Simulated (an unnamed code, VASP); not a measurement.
**Two plane-wave programs on TaN**

```
Ta N
1.0
     2.93800    0.00000    0.00000
    -1.46900    2.54438    0.00000
     0.00000    0.00000    2.88300
Ta N
1 1
Cartesian
  0.0000 1.6296 1.3848
  0.0000 0.0000 0.0000
```

Change from the starting cell: all Ta atoms moved +0.087 Å, as atom 1 towards its neighbour atom 2 (N) at 2.226 Å.

Alike in both runs: task single point; functional r2SCAN; k mesh 18 × 18 × 16; occupations gaussian, width 0.15 eV; no spin polarisation.

|  | VASP | unnamed code |
| --- | --- | --- |
| version | VASP 6.6.1 | unnamed code |
| potentials or method | VASP PAW PBE potentials, release 64 (Ta_pv, N) | scalar-relativistic, plane waves, PAW |
| plane-wave cutoff (eV) | 520 | 500 |
| valence electrons in the cell | 16 | 18 |

The unnamed code gave:

| Quantity | Value |
| --- | --- |
| gap on the k mesh at the Fermi level (eV) | none |
| pressure (GPa) | 1.1 |
| traceless stress, the component that is largest in VASP (GPa) | -1.58 |
| rms of the force components (eV/Å) | 0.720 |

Question: Estimate VASP's values.

Answer: gap on the k mesh at the Fermi level (eV): none; pressure (GPa): 2.7; traceless stress, the component that is largest in VASP (GPa): -1.73; rms of the force components (eV/Å): 0.722.

VASP's potentials were made for PBE, not for r2SCAN. Atom by atom the forces differ by 0.004 eV/Å (rms over components). A gap of «none» marks a metal or a gap that the smearing closes. VASP's potentials hold 16 valence electrons a cell and the unnamed code's 18, so a difference there can come from the potentials and not from the codes.

Spin-orbit coupling is off throughout.

Cost of the runs:

- unnamed code: 82 s of wall time on 1 thread of an Arm Neoverse V1, started by `dft run input.yaml --threads 1 --pin off --max-ram 2560MiB --backend cpu --events-out ev --progress --plain --runs-dir out`.

Each time is that of a single run on a host shared with other jobs, which can slow it. A run may also have computed things that aren't shown. The unnamed code was a development build. These times show the scale of the cost.
